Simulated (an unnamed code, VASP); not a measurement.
# RuIF: VASP beside the unnamed code

The input POSCAR:

```
RuIF
1.0
    3.6367727930      0.0000000000      0.0000000000
   -1.8183863965      3.1495376266      0.0000000000
    0.0000000000      0.0000000000     30.0073011232
Ru F I
1 1 1
Direct
    0.3333333333      0.6666666667      0.3002047089
    0.6666666667      0.3333333333      0.3444501701
    0.6666666667      0.3333333333      0.2551261406
```

The input INCAR.step1:

```
SYSTEM = RuIF
  PREC = Accurate
  ENCUT = 520
  EDIFF = 1E-5
  ISMEAR = 0
  SIGMA = 0.01
  LREAL = .False.
  LASPH = .True.
  NELM = 80
  ALGO = Normal
  ISIF = 2
  LWAVE = .True.
  LCHARG = .False.
  LDIPOL = .True.
  IDIPOL = 3
  DIPOL = 0.5 0.5 0.300
  GGA = PE
  NBANDS = 21
```

INCAR.step2

```
SYSTEM = RuIF
  PREC = Accurate
  ENCUT = 520
  EDIFF = 1E-7
  ISMEAR = 0
  SIGMA = 0.01
  LREAL = .False.
  LASPH = .True.
  NELM = 80
  ALGO = Normal
  ISIF = 2
  LWAVE = .False.
  LCHARG = .False.
  LDIPOL = .True.
  IDIPOL = 3
  DIPOL = 0.5 0.5 0.300
  GGA = PE
  LHFCALC = .True.
  HFSCREEN = 0.2079
  PRECFOCK = Normal
  ISTART = 1
  NBANDS = 21
```

File KPOINTS:

```
regular mesh
0
Gamma
  6 6 1
  0 0 0
```

Input for the unnamed code:

```yaml
crystal:
  lattice:
    - [3.636772793, 0.0, 0.0]
    - [-1.8183863965, 3.1495376266, 0.0]
    - [0.0, 0.0, 30.0073011232]
  atoms:
    - { symbol: Ru, position: [0.3333333333, 0.6666666667, 0.3002047089] }
    - { symbol: F, position: [0.6666666667, 0.3333333333, 0.3444501701] }
    - { symbol: I, position: [0.6666666667, 0.3333333333, 0.2551261406] }
  periodic: [true, true, false]
kpoints:
  mp_grid: { grid: [6, 6, 1] }
  band_path:
    path:
      - [0.0, 0.0, 0.0]
      - [0.5, 0.0, 0.0]
      - [0.3333333333, 0.3333333333, 0.0]
      - [0.15625, 0.416667, 0.0]
      - [0.0, 0.401042, 0.0]
      - [0.0833333333, 0.3333333333, 0.0]
    npoints: 1
hamiltonian:
  xc: hse06
scf:
  occupations: { method: fixed }
  n_extra_bands: 4
output:
  forces: true
  stress: true
  eigenvalues: true
  write_density: true
  write_potential: true
  elf: true
  volumetric_format: npy
```

Alike in both runs: task single point; functional HSE06; k mesh 6 × 6 × 1; no spin polarisation.

|  | VASP | unnamed code |
| --- | --- | --- |
| version | VASP 6.6.1 | unnamed code |
| potentials or method | VASP PAW PBE potentials, release 64 (Ru_pv, F, I) | plane waves, PAW |
| plane-wave cutoff (eV) | 520 | 420 |
| occupations | gaussian, width 0.01 eV | fixed |
| valence electrons in the cell | 28 | 40 |

```csv
,VASP,unnamed code,unnamed code less VASP
gap on the k mesh at the Fermi level (eV),2.17,2.17,+0.008
rms of the force components (eV/Å),0.109,0.119,+0.0095
```

Atom by atom the forces differ by 0.010 eV/Å (rms over components). VASP's potentials hold 28 valence electrons a cell and the unnamed code's 40, so a difference there can come from the potentials and not from the codes. The unnamed code's warnings: stress exchange threshold loose, stress scf threshold loose, xc potential rough in thin density.

Spin-orbit coupling is off throughout.

How long it took:

|  | VASP | unnamed code |
| --- | --- | --- |
| wall time | not given | 137 s |
| run on | 1 core | 4 threads |
| processor | Intel Xeon Platinum 8488C (Sapphire Rapids) | Arm Neoverse V2 |
| launch command | `mpirun -np 1 vasp_std > vasp.out` | `dft run input.yaml --threads 4 --pin off --max-ram 5529MiB --backend cpu --events-out ev --progress --plain --runs-dir out` |

Each time is that of a single run on a host shared with other jobs, which can slow it. A time includes anything else that the run computed. The unnamed code was a development build.
